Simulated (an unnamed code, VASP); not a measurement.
ReS: VASP beside the unnamed code

File POSCAR:

```
ReS
1.0
    3.3716900363      0.0000000000      0.0000000000
   -1.6858450182      2.9199692251      0.0000000000
    0.0000000000      0.0000000000      5.2261195563
Re S
2 2
Direct
    0.0000000000      0.0000000000      0.0000000000
    0.0000000000      0.0000000000      0.5000000000
    0.3333333333      0.6666666667      0.2500000000
    0.6666666667      0.3333333333      0.7500000000
```

The input INCAR.step1:

```
PREC = Accurate
ENCUT = 610
ISMEAR = 0
SIGMA = 0.1
LREAL = False
LASPH = True
NELM = 120
GGA = PE
ALGO = Normal
EDIFF = 1E-5
LWAVE = True
LCHARG = False
GGA_COMPAT = False
IBRION = 2
ISIF = 3
EDIFFG = -0.005
NELMIN = 4
NSW = 100
```

INCAR.step2

```
PREC = Accurate
ENCUT = 610
EDIFF = 1E-7
ISMEAR = 0
SIGMA = 0.1
LREAL = False
LASPH = True
NELM = 120
ALGO = Normal
ISIF = 3
LWAVE = False
LCHARG = False
METAGGA = R2SCAN
LMIXTAU = True
IBRION = 2
NSW = 100
EDIFFG = -0.05
ISTART = 1
GGA_COMPAT = False
NELMIN = 4
```

Contents of KPOINTS:

```
regular mesh
0
Gamma
  6 6 4
```

Input for the unnamed code:

```yaml
crystal:
  lattice:
    - [3.3716900363, 0.0, 0.0]
    - [-1.6858450182, 2.9199692251, 0.0]
    - [0.0, 0.0, 5.2261195563]
  atoms:
    - { symbol: Re, position: [0.0, 0.0, 0.0] }
    - { symbol: Re, position: [0.0, 0.0, 0.5] }
    - { symbol: S, position: [0.3333333333, 0.6666666667, 0.25] }
    - { symbol: S, position: [0.6666666667, 0.3333333333, 0.75] }
basis:
  ecutwfc: 500
kpoints:
  mp_grid: { grid: [6, 6, 4] }
hamiltonian:
  xc: r2scan
scf:
  occupations: { method: gaussian, width: 0.1 }
output:
  forces: true
  stress: true
  eigenvalues: true
relax:
  adjacent_minimum: "off"
  f_tol: 0.05
  max_steps: 80
  cell: { stress_tol: 0.5 }
```

Alike in both runs: task relaxation of cell and atoms; functional r2SCAN; k mesh 6 × 6 × 4; occupations gaussian, width 0.1 eV; no spin polarisation.

```csv
,VASP,unnamed code
version,VASP 6.6.1,unnamed code
potentials or method,"VASP PAW PBE potentials, release 64 (Re_sv_GW, S)","scalar-relativistic, plane waves, PAW"
plane-wave cutoff (eV),610,500
valence electrons in the cell,42,42
```

The unnamed code gave:

* gap on the k mesh at the Fermi level, each at its own relaxed structure (eV): none
* relaxed volume (Å³/atom): 15.05
* relaxed length of the cell vector where the two differ most in proportion (Å): 3.670

Q: What did VASP give for the same quantities?

A: gap on the k mesh at the Fermi level, each at its own relaxed structure (eV): none; relaxed volume (Å³/atom): 14.96; relaxed length of the cell vector where the two differ most in proportion (Å): 3.660.

VASP's potentials were made for PBE, not for r2SCAN. A gap of «none» marks a metal or a gap that the smearing closes.

Spin-orbit coupling is off throughout. Noted on VASP's run: the volume moved by over 15 %.

How long it took:

|  | VASP | unnamed code |
| --- | --- | --- |
| wall time | not given | 61 s |
| run on | 1 core | 1 thread |
| processor | AMD EPYC 7R43 (Zen 3) | AMD EPYC (Zen 3) |
| launch command | `mpirun -np 1 vasp_std > vasp.out` | `dft run input.yaml --threads 1 --pin off --max-ram 2560MiB --backend cpu --events-out ev --progress --plain --runs-dir out` |

Each time is that of a single run on a shared host, so it is rough. The unnamed code's time covers its whole relaxation, of 7 steps. The unnamed code was a development build.
